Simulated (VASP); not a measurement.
C: single point with PBE+D3(BJ)

System: C, a slab with vacuum.

```
C
1.0
     2.47300    0.00000    0.00000
    -1.23650    2.14168    0.00000
     0.00000    0.00000   28.00000
C
2
Direct
  0.33333 0.66667 0.50511
  0.66667 0.33333 0.49489
```

```json
{"Program": "VASP 6.6.1", "Task": "single point", "Functional": "PBE", "Dispersion": "D3(BJ)", "Potentials or basis": "VASP PAW PBE potentials, release 64 (C)", "Cutoff": "520 eV", "k mesh": "21 × 21 × 1", "Occupations": "gaussian, width 0.1 eV", "Spin": "no spin polarisation", "Dipole correction": "yes", "Further INCAR settings": "ALGO = Normal; EDIFF = 1e-06; NBANDS = 11; NELMDL = -8"}
```

The largest force is 4.849 eV/Å and the band gap on the k mesh is zero (filled and empty bands touch). The dispersion energy per atom is -0.088 eV.

Forces on the atoms (eV/Å):
```
C    0.000  0.000 -4.849
C    0.000  0.000  4.849
```

Levels at points of the mesh, in eV from the Fermi level:
| k point | band 1 | band 2 | band 3 | band 4 | band 5 | band 6 | band 7 | band 8 | band 9 |
| --- | --- | --- | --- | --- | --- | --- | --- | --- | --- |
| (0.00, 0.00, 0.00) | -19.05 | -7.23 | -2.19 | -2.19 | 2.99 | 4.26 | 4.49 | 4.89 | 5.05 |

It took 77 s on 1 thread of Intel Xeon 8481C, with other jobs on the host, peak memory 0.27 GiB.
